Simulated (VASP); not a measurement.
Write the native input for VASP 6.6.1 that does the following.

- Task: single point
- Functional: PBEsol
- Potentials or basis: VASP PAW PBE potentials, release 64 (Zr_sv, H)
- Cutoff: 520 eV
- k mesh: 3 × 2 × 3
- Occupations: gaussian, width 0.05 eV
- Spin: no spin polarisation
- Dipole correction: no
- Further INCAR settings: ALGO = Normal; EDIFF = 1e-07; NBANDS = 84

The structure of Zr12H (a cell with a defect) lies in POSCAR:

```
Zr12H
1.0
    6.4600000000      0.0000000000      0.0000000000
   -4.8450000000      8.3917860000      0.0000000000
    0.0000000000      0.0000000000      5.1453900000
Zr H
12 1
Direct
    0.0021307249      0.0015937013     -0.0046843874
    0.1622800194      0.2178098917      0.4934582218
    0.0028171718      0.3308998823     -0.0056771207
    0.1780149596      0.5580368708      0.5061618264
    0.0047182315      0.6733200775     -0.0060215066
    0.1668326549      0.8904594326      0.4989238911
    0.4988593767     -0.0025757330      0.0050606465
    0.6600871574      0.2101164162      0.5051072902
    0.4965546878      0.3298289542     -0.0074639629
    0.6564530562      0.5578406075      0.5036922371
    0.5023311198      0.6708817408      0.0064873605
    0.6661375315      0.8862867809      0.5072334653
    0.8359524764      0.4467969035      0.1263321148
```

The input as run:

INCAR

```
SYSTEM = Zr12H
PREC     = Accurate       ! precision mode
ENCUT    = 520            ! plane-wave cutoff, eV
EDIFF    = 1E-7           ! SCF threshold, eV
ISMEAR   = 0              ! smearing method
SIGMA    = 0.05           ! smearing width, eV
LREAL    = .False.        ! projectors in reciprocal space
LASPH    = .True.         ! aspherical terms in the spheres
NELM     = 60             ! most SCF steps
ALGO     = Normal         ! electronic algorithm
ISIF     = 2              ! what is computed and relaxed
LWAVE    = .False.        ! write WAVECAR
LCHARG   = .True.         ! write CHGCAR
GGA      = PS             ! functional
LELF     = .True.         ! ELF
LVHAR    = .True.       
NBANDS   = 84             ! bands
```

KPOINTS

```
regular mesh
0
Gamma
  3 2 3
  0 0 0
```

Potentials or basis: VASP PAW PBE potentials, release 64 (Zr_sv, H).

Launch:

```bash
$ cat potpaw_PBE.64/Zr_sv/POTCAR potpaw_PBE.64/H/POTCAR > POTCAR
$ mpirun -np 1 vasp_std > vasp.out
```

It gave:

The pressure is -1.7 GPa, the largest force is 0.490 eV/Å and the band gap on the k mesh is zero (an odd number of electrons rules out a gap without spin polarisation).

Caveat: the k points lie up to 0.41 Å⁻¹ apart, too coarse for converged energies and pressures of a metal; the PAW data sets were made with another functional, which shifts forces and pressure a little.

It took 6.2 min on 1 thread of Intel Xeon 8481C, on a shared host, peak memory 0.44 GiB.
